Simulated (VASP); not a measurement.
# CuI in VASP: single point with PBE

Aim: the single point of CuI with PBE.

Program: VASP 6.6.1. These are calculated values, not measurements. Logs are shortened: lines on timing, memory, paths and dates and some standing lists are left out, and cuts for length are marked.

### 1 The cell of the first run

The cell holds a slab with vacuum, 12 atoms: a = 4.297 Å, b = 6.078 Å, c = 24.744 Å, α = 90.00°, β = 90.00°, γ = 90.00°.

### 2 Single point, PBE

INCAR

```
SYSTEM = CuI
PREC = Accurate ; ENCUT = 520
EDIFF = 1E-6 ; ISMEAR = 0
SIGMA = 0.03 ; LREAL = .FALSE.
LASPH = .TRUE. ; NELM = 120
ALGO = Normal ; ISIF = 2
LWAVE = .FALSE. ; LCHARG = .TRUE.
LDIPOL = .TRUE. ; IDIPOL = 3
DIPOL = 0.5 0.5 0.500 ; GGA = PE
LELF = .TRUE. ; LVHAR = .TRUE.
LVACPOTAV = .TRUE. ; NBANDS = 66
GGA_COMPAT = .FALSE. ; NELMDL = -8
```

KPOINTS

```
Automatic mesh
0
G
  6 4 1
  0 0 0
```

POSCAR

```
CuI
1.0
    4.2974554168      0.0000000000      0.0000000000
    0.0000000000      6.0775197157      0.0000000000
    0.0000000000      0.0000000000     24.7436367695
Cu I
6 6
Direct
    0.0000000000      0.0696081023      0.3104500008
    0.5000000000      0.4748457520      0.3659489309
    0.0000000000     -0.0118615400      0.4569893853
    0.5000000000      0.4881383753      0.5430106464
    0.0000000000     -0.0251543970      0.6340510604
    0.5000000000      0.5696080626      0.6895499809
    0.5000000000      0.2471484707      0.2771100155
    0.0000000000      0.7316887937      0.3712000543
    0.5000000000      0.2385707391      0.4558508145
    0.0000000000      0.7385706046      0.5441491717
    0.5000000000      0.2316887051      0.6287999536
    0.0000000000      0.7471483317      0.7228899857
```

Potentials or basis: VASP PAW PBE potentials, release 64 (Cu, I).

Started as:

```sh
$ cat potpaw_PBE.64/Cu/POTCAR potpaw_PBE.64/I/POTCAR > POTCAR
$ mpirun -np 1 vasp_std > vasp.out
```

OUTCAR:

```text
SYSTEM = CuI
   PREC = Accurate
   ENCUT = 520
   EDIFF = 1E-6
   ISMEAR = 0
   LREAL = .FALSE.
   LASPH = .TRUE.
   NELM = 120
   ISIF = 2
   GGA = PE
   NELMDL = -8

 ion  position               nearest neighbor table
   1  0.000  0.070  0.310-   7 2.54   7 2.54   8 2.55
   2  0.500  0.475  0.366-   7 2.60   9 2.65   8 2.66   8 2.66
   3  0.000  0.988  0.457-   9 2.63   9 2.63   8 2.63  10 2.64
   4  0.500  0.488  0.543-  10 2.63  10 2.63  11 2.63   9 2.64
   5  0.000  0.975  0.634-  12 2.60  10 2.65  11 2.66  11 2.66
   6  0.500  0.570  0.690-  12 2.54  12 2.54  11 2.55
   7  0.500  0.247  0.277-   1 2.54   1 2.54   2 2.60
   8  0.000  0.732  0.371-   1 2.55   3 2.63   2 2.66   2 2.66
   9  0.500  0.239  0.456-   3 2.63   3 2.63   4 2.64   2 2.65
  10  0.000  0.739  0.544-   4 2.63   4 2.63   3 2.64   5 2.65
  11  0.500  0.232  0.629-   6 2.55   4 2.63   5 2.66   5 2.66
  12  0.000  0.747  0.723-   6 2.54   6 2.54   5 2.60

  LATTYP: Found a simple orthorhombic cell.
 ALAT       =     4.2974554168
 B/A-ratio  =     1.4142135581
 C/A-ratio  =     5.7577413538

  Lattice vectors:

 A1 = (   4.2974554168,   0.0000000000,   0.0000000000)
 A2 = (   0.0000000000,   6.0775197157,   0.0000000000)
 A3 = (   0.0000000000,   0.0000000000,  24.7436367695)

Analysis of symmetry for initial positions (statically):
=====================================================================
 Subroutine PRICEL returns:
 Original cell was already a primitive cell.

 Routine SETGRP: Setting up the symmetry group for a
 simple orthorhombic supercell.

 Subroutine GETGRP returns: Found  4 space group operations
 (whereof  2 operations were pure point group operations)
 out of a pool of  8 trial point group operations.

The static configuration has the point symmetry C_1h.
 The point group associated with its full space group is C_2v.

Analysis of symmetry for dynamics (positions and initial velocities):
=====================================================================
 Subroutine PRICEL returns:
 Original cell was already a primitive cell.

 Routine SETGRP: Setting up the symmetry group for a
 simple orthorhombic supercell.

 Subroutine GETGRP returns: Found  4 space group operations
 (whereof  2 operations were pure point group operations)
 out of a pool of  8 trial point group operations.

The dynamic configuration has the point symmetry C_1h.
 The point group associated with its full space group is C_2v.

 Subroutine INISYM returns: Found  4 space group operations
[... 120 lines left out ...]
   EFERMI_NEDOS =   21; number of points for ismear=-14 and -15
   IALGO  =     38    algorithm
   IMIX   =      4    mixing-type and parameters
     AMIX     =   0.40;   BMIX     =  1.00
     AMIX_MAG =   1.60;   BMIX_MAG =  1.00
  volume/ion in A,a.u.               =      53.85       363.43
  Fermi-wavevector in a.u.,A,eV,Ry     =   0.901742  1.704045 11.063424  0.813139
  Thomas-Fermi vector in A             =   2.024860
   LORBIT       =      0    0 simple, 1 ext, 2 COOP (PROOUT), +10 PAW based schemes
   GGA     = PE    functional components
   LHFCALC =     F    Hartree Fock is set to
   AEXX    =    0.0000 exact exchange contribution
   IVDW    =     0    specifies the selected vdW correction
   LEPSILON=     F    determine dielectric tensor
   LRPA    =     F    only Hartree local field effects (RPA)
 non-spin polarized calculation
 Gauss-broadening in eV      SIGMA  =   0.03
  energy-cutoff  :      520.00
  volume of cell :      646.25
 maximum number of plane-waves:     17536
 NGX is ok and might be reduce to    32
   NGX = 15   NGY = 23   NGZ = 93

 number of electron     108.0000044 magnetization

 dipolmoment           0.000000      0.000000      0.000001 electrons x Angstroem

 Free energy of the ion-electron system (eV)
  ---------------------------------------------------
  ext. energy  EPLUGINS =         0.00000000
  ---------------------------------------------------
  free energy    TOTEN  =       -33.12094165 eV

  energy without entropy =      -33.12094165  energy(sigma->0) =      -33.12094165

 E-fermi :   0.1854     XC(G=0):  -5.1248

 val. band max:        0.0008665701   @ k =   0.0000   0.0000   0.0000
 cond. band min:       1.4833555773   @ k =   0.0000   0.0000   0.0000
 fundamental gap:      1.4824890072
 Fermi energy:         0.1854353875

 k-point     1 :       0.0000    0.0000    0.0000
  band No.  band energies     occupation
      1     -13.8902      2.00000
      2     -13.6977      2.00000
      3     -13.4311      2.00000
      4     -13.2660      2.00000
      5     -13.1633      2.00000
      6     -13.1566      2.00000
[... 817 lines left out ...]
     65       5.2003      0.00000
     66       5.2003      0.00000

------------------------ aborting loop because EDIFF is reached ----------------------------------------

  FORCE on cell =-STRESS in cart. coord.  units (eV):
  Direction    XX          YY          ZZ          XY          YZ          ZX
  --------------------------------------------------------------------------------------
  -------------------------------------------------------------------------------------
  Total       -0.1679213     -0.1272172      0.1082688      0.0000000      0.0000000      0.0000000
  in kB       -0.4163084     -0.3153952      0.2684187      0.0000000      0.0000000      0.0000000
  external PRESSURE =      -0.1544283 kB  Pullay stress =       0.0000000 kB

 VOLUME and BASIS-vectors are now :
 -----------------------------------------------------------------------------
  energy-cutoff  :      520.00
  volume of cell :      646.25
      direct lattice vectors                 reciprocal lattice vectors
     4.297455417  0.000000000  0.000000000     0.232695840  0.000000000  0.000000000
     0.000000000  6.077519716  0.000000000     0.000000000  0.164540807  0.000000000
     0.000000000  0.000000000 24.743636770     0.000000000  0.000000000  0.040414431

 POSITION                                       TOTAL-FORCE (eV/Angst)
 -----------------------------------------------------------------------------------
      0.00000      0.42304      7.68166         0.000000      0.006672     -0.001935
      2.14873      2.88588      9.05491         0.000000     -0.002599      0.002876
      0.00000      6.00543     11.30758         0.000000     -0.000111     -0.002035
      2.14873      2.96667     13.43606         0.000000     -0.000111      0.002035
      0.00000      5.92464     15.68873         0.000000     -0.002599     -0.002876
      2.14873      3.46180     17.06197         0.000000      0.006672      0.001935
      2.14873      1.50205      6.85671         0.000000      0.003043     -0.015881
      0.00000      4.44685      9.18484         0.000000     -0.007617      0.000474
      2.14873      1.44992     11.27941         0.000000      0.000612      0.004774
      0.00000      4.48868     13.46423         0.000000      0.000612     -0.004774
      2.14873      1.40809     15.55880         0.000000     -0.007617     -0.000474
      0.00000      4.54081     17.88693         0.000000      0.003043      0.015881
 -----------------------------------------------------------------------------------
    total drift:                                0.000000     -0.004135      0.000048

  FREE ENERGIE OF THE ION-ELECTRON SYSTEM (eV)
  ---------------------------------------------------
  free  energy   TOTEN  =       -33.1209416540 eV

  energy  without entropy=      -33.1209416540  energy(sigma->0) =      -33.12094165

 vacuum level on the upper side and lower side of the slab         4.682         4.682
```

Wall time 37 min (1 thread of Intel Xeon 8259CL, shared host); peak memory 0.84 GiB.

Results:

| Property | Result |
| --- | --- |
| Free energy | -33.1209 eV |
| Largest force | 0.016 eV/Å |
| Band gap on the k mesh | 1.48 eV |

Forces on the atoms (eV/Å):
```
Cu   0.000  0.007 -0.002
Cu   0.000 -0.003  0.003
Cu   0.000  0.000 -0.002
Cu   0.000  0.000  0.002
Cu   0.000 -0.003 -0.003
Cu   0.000  0.007  0.002
I    0.000  0.003 -0.016
I    0.000 -0.008  0.000
I    0.000  0.001  0.005
I    0.000  0.001 -0.005
I    0.000 -0.008  0.000
I    0.000  0.003  0.016
```

Caveat: spin-orbit coupling is left out, which moves the levels of the heavy elements.
